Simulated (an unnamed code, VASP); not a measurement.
## Two plane-wave programs on Si

The input INCAR:

```
PREC = Accurate
ENCUT = 520
EDIFF = 1E-6
ISMEAR = -1
SIGMA = 0.02
LREAL = F
LASPH = T
NELM = 100
ALGO = Normal
ISIF = 2
LWAVE = F
LCHARG = T
LDIPOL = T
IDIPOL = 3
DIPOL = 0.5 0.5 0.500
GGA = PS
LELF = T
LVHAR = T
LVACPOTAV = T
NBANDS = 11
```

Contents of KPOINTS:

```
Automatic mesh
0
Gamma
  7 7 1
```

Contents of POSCAR:

```
Si
1.0
    3.8424174389      0.0000000000      0.0000000000
    0.0000000000      3.8424174389      0.0000000000
    0.0000000000      0.0000000000     17.3585000000
Si
2
Direct
    0.7500000000      0.0000000000      0.4608693230
    0.2500000000      0.0000000000      0.5391306770
```

Input for the unnamed code:

```yaml
crystal:
  lattice:
    - [3.8424174389, 0.0, 0.0]
    - [0.0, 3.8424174389, 0.0]
    - [0.0, 0.0, 17.3585]
  atoms:
    - { symbol: Si, position: [0.75, 0.0, 0.460869323] }
    - { symbol: Si, position: [0.25, 0.0, 0.539130677] }
kpoints:
  mp_grid: { grid: [7, 7, 1] }
scf:
  occupations: { method: fermi_dirac, width: 0.02 }
hamiltonian:
  xc: pbesol
  pseudopotentials: { kind: paw }
output:
  forces: true
  stress: true
  eigenvalues: true
  populations: true
efield:
  axis: 3
  amplitude: 0
  dipole_correction: true
```

Alike in both runs: task single point; functional PBEsol; k mesh 7 × 7 × 1; occupations fermi-dirac, width 0.02 eV; no spin polarisation.

|  | VASP | unnamed code |
| --- | --- | --- |
| version | VASP 6.6.1 | unnamed code |
| potentials or method | VASP PAW PBE potentials, release 64 (Si) | PAW with the unnamed code's default frozen-core files, scalar-relativistic |
| plane-wave cutoff (eV) | 520 | 420 |
| valence electrons in the cell | 8 | 8 |

|  | VASP | unnamed code | unnamed code less VASP |
| --- | --- | --- | --- |
| rms of the force components (eV/Å) | 0.685 | 0.686 | +0.0013 |

VASP's potentials were made for PBE, not for PBEsol. Atom by atom the forces differ by 0.001 eV/Å (rms over components).

Cost of the runs:

- unnamed code: 4.1 s of wall time on 1 thread of an Intel Xeon Platinum 8488C (Sapphire Rapids), started by `dft run input.yaml --threads 1 --pin off --max-ram 3584MiB --backend cpu --events-out ev --progress --plain --runs-dir out`.

Each time is that of a single run on a shared host, so it is rough. A run may also have computed things that aren't shown. The unnamed code was a development build. These times show the scale of the cost.
